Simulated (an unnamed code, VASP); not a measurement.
Lu3Si: VASP beside the unnamed code

The input POSCAR:

```
Lu3Si
1.0
    4.4864874986     -0.0302593989      0.0559065107
   -0.0302593989      4.5757582162     -0.0849679129
    0.0559065107     -0.0849679129      4.4937453617
Lu Si
3 1
Direct
    0.9987000000      0.4962900000      0.5075500000
    0.4982200000      0.0094400000      0.4774900000
    0.4987000000      0.5061700000      0.9845700000
    0.0142700000      0.9978500000      0.0080600000
```

INCAR.step1

```
ALGO = Normal
EDIFF = 1E-4
ENCUT = 520
GGA = PE
ISMEAR = 1
LASPH = True
LCHARG = False
LREAL = False
LWAVE = True
NBANDS = 48
NELM = 60
PREC = Accurate
SIGMA = 0.1
```

The input INCAR.step2:

```
ALGO = Normal
EDIFF = 1E-6
ENCUT = 520
ISIF = 2
ISMEAR = 1
ISTART = 1
LASPH = True
LCHARG = False
LMIXTAU = True
LREAL = False
LWAVE = False
METAGGA = R2SCAN
NBANDS = 48
NELM = 60
PREC = Accurate
SIGMA = 0.1
```

File KPOINTS:

```
k-points
0
Gamma
  4 4 4
```

Input for the unnamed code:

```yaml
crystal:
  lattice:
    - [4.486487498569251, -0.030259398904232983, 0.05590651067756672]
    - [-0.030259398904232983, 4.5757582161547505, -0.08496791292442328]
    - [0.05590651067756672, -0.08496791292442328, 4.493745361651857]
  atoms:
    - { symbol: Lu, position: [0.9987, 0.49629, 0.50755] }
    - { symbol: Lu, position: [0.49822, 0.00944, 0.47749] }
    - { symbol: Lu, position: [0.4987, 0.50617, 0.98457] }
    - { symbol: Si, position: [0.01427, 0.99785, 0.00806] }
basis:
  ecutwfc: 650.0
  xc_grid: 2
kpoints:
  mp_grid:
    grid: [4, 4, 4]
hamiltonian:
  xc: r2scan
scf:
  convergence:
    dr2_threshold: 1.0e-09
  occupations:
    method: cold
    width: 0.1
output:
  forces: true
  stress: true
```

Alike in both runs: task single point; functional r2SCAN; k mesh 4 × 4 × 4; no spin polarisation.

|  | VASP | unnamed code |
| --- | --- | --- |
| version | VASP 6.6.1 | unnamed code |
| potentials or method | VASP PAW PBE potentials, release 64 (Lu, Si), cutoff 520 eV | plane waves, PAW |
| occupations | methfessel-paxton of order 1, width 0.1 eV | cold, width 0.1 eV |
| valence electrons in the cell | 79 | 79 |

The unnamed code gave:

```
pressure (GPa)                                                : -0.6
traceless stress, the component that is largest in VASP (GPa) : 1.59
rms of the force components (eV/Å)                            : 0.261
```

**Question.** Estimate VASP's values.

**Answer.** Pressure (GPa): -0.2; traceless stress, the component that is largest in VASP (GPa): 1.64; rms of the force components (eV/Å): 0.261.

VASP's potentials were made for PBE, not for r2SCAN. Atom by atom the forces differ by 0.009 eV/Å (rms over components). The unnamed code's warnings: stress scf threshold loose.

Spin-orbit coupling is off throughout.
